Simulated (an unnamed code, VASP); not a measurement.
## H3PtC3 in VASP and in the unnamed code

The input INCAR:

```
SYSTEM = H3PtC3
PREC = Accurate
ENCUT = 600
EDIFF = 1E-6
ISMEAR = 0
SIGMA = 0.1
LREAL = .False.
LASPH = .True.
NELM = 80
ALGO = Normal
ISIF = 3
LWAVE = .False.
LCHARG = .False.
GGA = PE
IBRION = 2
NSW = 90
EDIFFG = -0.04
```

File KPOINTS:

```
regular mesh
0
Gamma
  4 4 4
  0 0 0
```

POSCAR

```
H3PtC3
1.0
    4.3330292300      0.0000000000      0.0000000000
    0.0000000000      4.3330292300      0.0000000000
    0.0000000000      0.0000000000      4.3330292300
H Pt C
3 1 3
Direct
    0.5000000000      0.0000000000      0.0000000000
    0.0000000000      0.5000000000      0.0000000000
    0.0000000000      0.0000000000      0.5000000000
    0.5000000000      0.5000000000      0.5000000000
    0.5000000000      0.5000000000      0.0000000000
    0.0000000000      0.5000000000      0.5000000000
    0.5000000000      0.0000000000      0.5000000000
```

Input for the unnamed code:

```yaml
crystal:
  lattice:
    - [4.33302923, 0.0, 0.0]
    - [0.0, 4.33302923, 0.0]
    - [0.0, 0.0, 4.33302923]
  atoms:
    - { symbol: H, position: [0.5, 0.0, 0.0] }
    - { symbol: H, position: [0.0, 0.5, 0.0] }
    - { symbol: H, position: [0.0, 0.0, 0.5] }
    - { symbol: Pt, position: [0.5, 0.5, 0.5] }
    - { symbol: C, position: [0.5, 0.5, 0.0] }
    - { symbol: C, position: [0.0, 0.5, 0.5] }
    - { symbol: C, position: [0.5, 0.0, 0.5] }
basis:
  ecutwfc: 420
kpoints:
  mp_grid: { grid: [4, 4, 4] }
hamiltonian:
  xc: pbe
scf:
  occupations: { method: gaussian, width: 0.1 }
  lower_state_search: "off"
output:
  forces: true
  stress: true
  eigenvalues: true
relax:
  adjacent_minimum: "off"
  f_tol: 0.04
  max_steps: 70
  cell: { stress_tol: 0.4 }
```

Change from the starting cell: species swapped into the La3GaBr3 type (Pm-3m, No. 221).

Alike in both runs: task relaxation of cell and atoms; functional PBE; k mesh 4 × 4 × 4; occupations gaussian, width 0.1 eV; no spin polarisation.

|  | VASP | unnamed code |
| --- | --- | --- |
| version | VASP 6.6.1 | unnamed code |
| potentials or method | VASP PAW PBE potentials, release 64 (H, Pt, C), cutoff 600 eV | scalar-relativistic, plane waves, PAW |
| valence electrons in the cell | 25 | 33 |

VASP gave:

| Quantity | Value |
| --- | --- |
| gap on the k mesh at the Fermi level, each at its own relaxed structure (eV) | none |
| relaxed volume (Å³/atom) | 9.06 |
| relaxed cell length with the largest relative difference (Å) | 3.988 |

Q: What did the unnamed code give for the same quantities?

A: gap on the k mesh at the Fermi level, each at its own relaxed structure (eV): none; relaxed volume (Å³/atom): 9.07; relaxed cell length with the largest relative difference (Å): 3.989.

A gap of «none» marks a metal or a gap that the smearing closes. VASP's potentials hold 25 valence electrons a cell and the unnamed code's 33, so a difference there can come from the potentials and not from the codes.

The k mesh is coarse, so the values compare programs but aren't converged. Neither program's run includes spin-orbit coupling. Noted on VASP's run: the volume moved by over 15 %.

Run times:

- unnamed code: 9.7 s of wall time on 1 thread of an Arm Neoverse V1, started by `dft run input.yaml --threads 1 --pin off --max-ram 2048MiB --backend cpu --events-out ev --progress --plain --runs-dir out`.

Each time is that of a single run on a host shared with other jobs, which can slow it. The unnamed code's time covers its whole relaxation, of 6 steps. The unnamed code was a development build.
